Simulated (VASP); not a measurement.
# NiO2 (Fd-3m) in VASP: single point with r2SCAN

Aim: the single point of NiO2 with r2SCAN.

Everything below comes from runs of VASP 6.6.1. Logs are shortened: lines on timing, memory, paths and dates and some standing lists are left out, and cuts for length are marked.

## 1. The cell of the first run

It takes space group Fd-3m (No. 227, cubic). Conventional cell: a = 7.835 Å, b = 7.835 Å, c = 7.835 Å, α = 90.00°, β = 90.00°, γ = 90.00°. Ni (site symmetry -3m) has 6 O at 1.86 Å within 2.5 Å. O (site symmetry 3m) has 3 Ni at 1.86 Å and 3 O at 2.47 Å within 2.5 Å.

## 2. Single point, r2SCAN

File POSCAR:

```
NiO2
1.0
    0.0000000000      3.9175385118      3.9175385118
    3.9175385118      0.0000000000      3.9175385118
    3.9175385118      3.9175385118      0.0000000000
Ni O
4 8
Direct
    0.6250000000      0.6250000000      0.6250000000
    0.6250000000      0.6250000000      0.1250000000
    0.6250000000      0.1250000000      0.6250000000
    0.1250000000      0.6250000000      0.6250000000
    0.4154898304      0.8615033899      0.8615033899
    0.8615033899      0.8615033899      0.8615033899
    0.8345101696      0.3884966101      0.3884966101
    0.3884966101      0.3884966101      0.8345101696
    0.3884966101      0.3884966101      0.3884966101
    0.3884966101      0.8345101696      0.3884966101
    0.8615033899      0.8615033899      0.4154898304
    0.8615033899      0.4154898304      0.8615033899
```

File INCAR.step1:

```
  ALGO = Normal
  EDIFF = 1E-5
  ENCUT = 660
  GGA = PE
  GGA_COMPAT = False
  ISMEAR = 0
  LASPH = True
  LCHARG = False
  LREAL = False
  LWAVE = True
  NBANDS = 72
  NELM = 120
  PREC = Accurate
  SIGMA = 0.05
```

File INCAR.step2:

```
  ALGO = Normal
  EDIFF = 1E-6
  ENCUT = 660
  GGA_COMPAT = False
  ISIF = 2
  ISMEAR = 0
  ISTART = 1
  LASPH = True
  LCHARG = False
  LMIXTAU = True
  LREAL = False
  LWAVE = False
  METAGGA = R2SCAN
  NBANDS = 72
  NELM = 120
  PREC = Accurate
  SIGMA = 0.05
```

File KPOINTS:

```
k-points
0
Gamma
  6 6 6
```

Potentials or basis: VASP PAW PBE potentials, release 64 (Ni_sv_GW, O).

Started as:

```console
> cat potpaw_PBE.64/Ni_sv_GW/POTCAR potpaw_PBE.64/O/POTCAR > POTCAR
> cp INCAR.step1 INCAR
> mpirun -np 1 vasp_std > vasp.out
> cp INCAR.step2 INCAR
> mpirun -np 1 vasp_std > vasp.out
```

OUTCAR:

```text
EDIFF = 1E-6
   ENCUT = 660
   ISIF = 2
   ISMEAR = 0
   ISTART = 1
   LASPH = True
   LREAL = False
   METAGGA = R2SCAN
   NELM = 120
   PREC = Accurate

 ion  position               nearest neighbor table
   1  0.625  0.625  0.625-   5 1.86   7 1.86   8 1.86  10 1.86  11 1.86  12 1.86
   2  0.625  0.625  0.125-   5 1.86   7 1.86  10 1.86  12 1.86   6 1.86   9 1.86
   3  0.625  0.125  0.625-   5 1.86   7 1.86   8 1.86  11 1.86   9 1.86   6 1.86
   4  0.125  0.625  0.625-   8 1.86  10 1.86  11 1.86  12 1.86   9 1.86   6 1.86
   5  0.415  0.862  0.862-   2 1.86   3 1.86   1 1.86
   6  0.862  0.862  0.862-   2 1.86   3 1.86   4 1.86
   7  0.835  0.388  0.388-   2 1.86   3 1.86   1 1.86
   8  0.388  0.388  0.835-   3 1.86   4 1.86   1 1.86
   9  0.388  0.388  0.388-   2 1.86   3 1.86   4 1.86
  10  0.388  0.835  0.388-   2 1.86   4 1.86   1 1.86
  11  0.862  0.862  0.415-   3 1.86   4 1.86   1 1.86
  12  0.862  0.415  0.862-   2 1.86   4 1.86   1 1.86

  LATTYP: Found a face centered cubic cell.
 ALAT       =     7.8350770236

  Lattice vectors:

 A1 = (   0.0000000000,   3.9175385118,   3.9175385118)
 A2 = (   3.9175385118,   0.0000000000,   3.9175385118)
 A3 = (   3.9175385118,   3.9175385118,   0.0000000000)

Analysis of symmetry for initial positions (statically):
=====================================================================
 Subroutine PRICEL returns:
 Original cell was already a primitive cell.

 Routine SETGRP: Setting up the symmetry group for a
 face centered cubic supercell.

 Subroutine GETGRP returns: Found 48 space group operations
 (whereof 24 operations were pure point group operations)
 out of a pool of 48 trial point group operations.

The static configuration has the point symmetry T_d .
 The point group associated with its full space group is O_h .

Analysis of symmetry for dynamics (positions and initial velocities):
=====================================================================
 Subroutine PRICEL returns:
 Original cell was already a primitive cell.

 Routine SETGRP: Setting up the symmetry group for a
 face centered cubic supercell.

 Subroutine GETGRP returns: Found 48 space group operations
 (whereof 24 operations were pure point group operations)
 out of a pool of 48 trial point group operations.

The dynamic configuration has the point symmetry T_d .
 The point group associated with its full space group is O_h .

 Subroutine INISYM returns: Found 48 space group operations
 (whereof 24 operations are pure point group operations),
 and found     1 'primitive' translations

----------------------------------------------------------------------------------------

                                     Primitive cell

  volume of cell :     120.2458

  direct lattice vectors                    reciprocal lattice vectors
     0.000000000  3.917538512  3.917538512    -0.127631164  0.127631164  0.127631164
     3.917538512  0.000000000  3.917538512     0.127631164 -0.127631164  0.127631164
     3.917538512  3.917538512  0.000000000     0.127631164  0.127631164 -0.127631164

  length of vectors
     5.540236095  5.540236095  5.540236095     0.221063661  0.221063661  0.221063661

  position of ions in fractional coordinates (direct lattice)
     0.625000000  0.625000000  0.625000000
     0.625000000  0.625000000  0.125000000
     0.625000000  0.125000000  0.625000000
     0.125000000  0.625000000  0.625000000
     0.415489830  0.861503390  0.861503390
     0.861503390  0.861503390  0.861503390
     0.834510170  0.388496610  0.388496610
     0.388496610  0.388496610  0.834510170
     0.388496610  0.388496610  0.388496610
     0.388496610  0.834510170  0.388496610
     0.861503390  0.861503390  0.415489830
     0.861503390  0.415489830  0.861503390

  ion indices of the primitive-cell ions
   primitive index   ion index
                 1           1
                 2           2
                 3           3
                 4           4
                 5           5
                 6           6
                 7           7
                 8           8
                 9           9
                10          10
                11          11
                12          12

----------------------------------------------------------------------------------------

 KPOINTS: k-points

Automatic generation of k-mesh.
 Grid dimensions read from file:
 generate k-points for:    6    6    6

 Generating k-lattice:

  Cartesian coordinates                     Fractional coordinates (reciprocal lattice)
    -0.021271861  0.021271861  0.021271861     0.166666667  0.000000000  0.000000000
     0.021271861 -0.021271861  0.021271861     0.000000000  0.166666667  0.000000000
     0.021271861  0.021271861 -0.021271861     0.000000000  0.000000000  0.166666667

  Length of vectors
     0.036843943  0.036843943  0.036843943

  Shift w.r.t. Gamma in fractional coordinates (k-lattice)
     0.000000000  0.000000000  0.000000000

 Subroutine IBZKPT returns following result:
 ===========================================

 Found     16 irreducible k-points:

 Following reciprocal coordinates:
            Coordinates               Weight
  0.000000  0.000000  0.000000      1.000000
  0.166667  0.000000  0.000000      8.000000
  0.333333  0.000000  0.000000      8.000000
  0.500000  0.000000  0.000000      4.000000
  0.166667  0.166667  0.000000      6.000000
  0.333333  0.166667  0.000000     24.000000
[... 8 lines left out ...]
 -0.333333  0.333333  0.166667     24.000000
 -0.333333  0.500000  0.166667     12.000000
   k-points           NKPTS =     16   k-points in BZ     NKDIM =     16   number of bands    NBANDS=     72
   number of dos      NEDOS =    301   number of ions     NIONS =     12
   total plane-waves  NPLWV = 110592
   dimension x,y,z NGX =    48 NGY =   48 NGZ =   48
   dimension x,y,z NGXF=    96 NGYF=   96 NGZF=   96
   ions per type =               4   8
   NGX,Y,Z   is equivalent  to a cutoff of  14.40, 14.40, 14.40 a.u.
   NGXF,Y,Z  is equivalent  to a cutoff of  28.81, 28.81, 28.81 a.u.
 SYSTEM =  unknown system
   PREC   = accura    normal or accurate (medium, high low for compatibility)
   ISTART =      1    job   : 0-new  1-cont  2-samecut
   ICHARG =      0    charge: 1-file 2-atom 10-const
   ISPIN  =      1    spin polarized calculation?
   LNONCOLLINEAR =      F non collinear calculations
   LSORBIT =      F    spin-orbit coupling
   LASPH  =      T    aspherical Exc in radial PAW
   ENCUT  =  660.0 eV  48.51 Ry    6.96 a.u.  11.61 11.61 11.61*2*pi/ulx,y,z
   NELM   =    120;   NELMIN=  2; NELMDL=  0     # of ELM steps
   EDIFF  = 0.1E-05   stopping-criterion for ELM
   LREAL  =      F    real-space projection
   EDIFFG = 0.1E-04   stopping-criterion for IOM
   NSW    =      0    number of steps for IOM
   IBRION =     -1    ionic relax: 0-MD 1-quasi-New 2-CG
   NFREE  =      0    steps in history (QN), initial steepest desc. (CG)
   ISIF   =      2    stress and relaxation
   ISYM   =      2    0-nonsym 1-usesym 2-fastsym
   POTIM  = 0.5000    time-step for ionic-motion
   TEBEG  =    0.0;   TEEND  =   0.0 temperature during run
   PSTRESS=    0.0 pullay stress
   NELECT =     120.0000    total number of electrons
   NUPDOWN=      -1.0000    fix difference up-down
   EMIN   =  10.00;   EMAX   =-10.00  energy-range for DOS
   EFERMI =   0.00;   METHOD = LEGACY
   ISMEAR =     0;   SIGMA  =   0.05  broadening in eV -4-tet -1-fermi 0-gaus
   EFERMI_NEDOS =   21; number of points for ismear=-14 and -15
   IALGO  =     38    algorithm
   IMIX   =      4    mixing-type and parameters
     AMIX     =   0.40;   BMIX     =  1.00
     AMIX_MAG =   1.60;   BMIX_MAG =  1.00
  volume/ion in A,a.u.               =      10.02        67.62
  Fermi-wavevector in a.u.,A,eV,Ry     =   1.635982  3.091559 36.415157  2.676439
  Thomas-Fermi vector in A             =   2.727365
   LORBIT       =      0    0 simple, 1 ext, 2 COOP (PROOUT), +10 PAW based schemes
   METAGGA = R2SCAN    functional components
   LHFCALC =     F    Hartree Fock is set to
   AEXX    =    0.0000 exact exchange contribution
   IVDW    =     0    specifies the selected vdW correction
   LEPSILON=     F    determine dielectric tensor
   LRPA    =     F    only Hartree local field effects (RPA)
 non-spin polarized calculation
 Gauss-broadening in eV      SIGMA  =   0.05
  energy-cutoff  :      660.00
  volume of cell :      120.25
 maximum number of plane-waves:      4656
 NGX is ok and might be reduce to    48
   NGX = 23   NGY = 23   NGZ = 23

 number of electron     120.0000079 magnetization

 Free energy of the ion-electron system (eV)
  ---------------------------------------------------
  ext. energy  EPLUGINS =         0.00000000
  ---------------------------------------------------
  free energy    TOTEN  =      -110.16084654 eV

  energy without entropy =     -110.16084654  energy(sigma->0) =     -110.16084654

 E-fermi :   2.1958     XC(G=0): -12.0475

 val. band max:        1.7725273826   @ k =  -0.3333   0.3333   0.0000
 cond. band min:       3.3864140484   @ k =   0.5000   0.5000   0.0000
 fundamental gap:      1.6138866658
 Fermi energy:         2.1957817340

 k-point     1 :       0.0000    0.0000    0.0000
  band No.  band energies     occupation
      1    -105.8811      2.00000
      2    -105.8764      2.00000
      3    -105.8764      2.00000
      4    -105.8764      2.00000
      5     -64.9636      2.00000
      6     -64.9101      2.00000
[... 64 lines left out ...]
     71      14.4556      0.00000
     72      14.4681      0.00000
[... 1123 lines left out ...]
     71      15.0257      0.00000
     72      15.0279      0.00000

------------------------ aborting loop because EDIFF is reached ----------------------------------------

  FORCE on cell =-STRESS in cart. coord.  units (eV):
  Direction    XX          YY          ZZ          XY          YZ          ZX
  --------------------------------------------------------------------------------------
  -------------------------------------------------------------------------------------
  Total       -0.1821496     -0.1821496     -0.1821496      0.0000000     -0.0000000      0.0000000
  in kB       -2.4269953     -2.4269953     -2.4269953      0.0000000     -0.0000000      0.0000000
  external PRESSURE =      -2.4269953 kB  Pullay stress =       0.0000000 kB

 VOLUME and BASIS-vectors are now :
 -----------------------------------------------------------------------------
  energy-cutoff  :      660.00
  volume of cell :      120.25
      direct lattice vectors                 reciprocal lattice vectors
     0.000000000  3.917538512  3.917538512    -0.127631164  0.127631164  0.127631164
     3.917538512  0.000000000  3.917538512     0.127631164 -0.127631164  0.127631164
     3.917538512  3.917538512  0.000000000     0.127631164  0.127631164 -0.127631164

 POSITION                                       TOTAL-FORCE (eV/Angst)
 -----------------------------------------------------------------------------------
      4.89692      4.89692      4.89692         0.000000      0.000000      0.000000
      2.93815      2.93815      4.89692         0.000000      0.000000      0.000000
      2.93815      4.89692      2.93815         0.000000      0.000000      0.000000
      4.89692      2.93815      2.93815         0.000000      0.000000      0.000000
      6.74995      5.00267      5.00267         0.035578     -0.035578     -0.035578
      6.74995      6.74995      6.74995         0.035578      0.035578      0.035578
      3.04390      4.79118      4.79118        -0.035578      0.035578      0.035578
      4.79118      4.79118      3.04390         0.035578      0.035578     -0.035578
      3.04390      3.04390      3.04390        -0.035578     -0.035578     -0.035578
      4.79118      3.04390      4.79118         0.035578     -0.035578      0.035578
      5.00267      5.00267      6.74995        -0.035578     -0.035578      0.035578
      5.00267      6.74995      5.00267        -0.035578      0.035578     -0.035578
 -----------------------------------------------------------------------------------
    total drift:                                0.000000      0.000000      0.000000

  FREE ENERGIE OF THE ION-ELECTRON SYSTEM (eV)
  ---------------------------------------------------
  free  energy   TOTEN  =      -110.1608465389 eV

  energy  without entropy=     -110.1608465389  energy(sigma->0) =     -110.16084654
```

Wall time 21 min (1 thread of Intel Xeon Platinum 8259CL at 2.50GHz (Skylake/Cascade Lake), shared host); peak memory 0.45 GiB.

What came out:

```
Free energy            : -110.1608 eV
Pressure               : -0.2 GPa
Largest force          : 0.062 eV/Å
Band gap on the k mesh : 1.61 eV (least direct gap 1.65 eV)
```

Forces on the atoms (eV/Å):
```
Ni   0.000  0.000  0.000
Ni   0.000  0.000  0.000
Ni   0.000  0.000  0.000
Ni   0.000  0.000  0.000
O    0.036 -0.036 -0.036
O    0.036  0.036  0.036
O   -0.036  0.036  0.036
O    0.036  0.036 -0.036
O   -0.036 -0.036 -0.036
O    0.036 -0.036  0.036
O   -0.036 -0.036  0.036
O   -0.036  0.036 -0.036
```

Levels at points of the mesh, in eV from the valence-band top:
| k point | band 58 | band 59 | band 60 | band 61 | band 62 | band 63 |
| --- | --- | --- | --- | --- | --- | --- |
| (0.00, 0.00, 0.00) | -0.32 | -0.32 | -0.32 | 2.47 | 2.47 | 2.47 |
| (0.50, 0.00, 0.00) | -0.40 | -0.29 | -0.29 | 2.15 | 2.15 | 2.15 |
| (0.50, 0.50, 0.00) | -0.20 | -0.04 | -0.04 | 1.61 | 1.61 | 2.05 |

Caveat: the PAW data sets were made with another functional, which shifts forces and pressure a little; the run has no spin polarisation. A k mesh can miss the band edges.
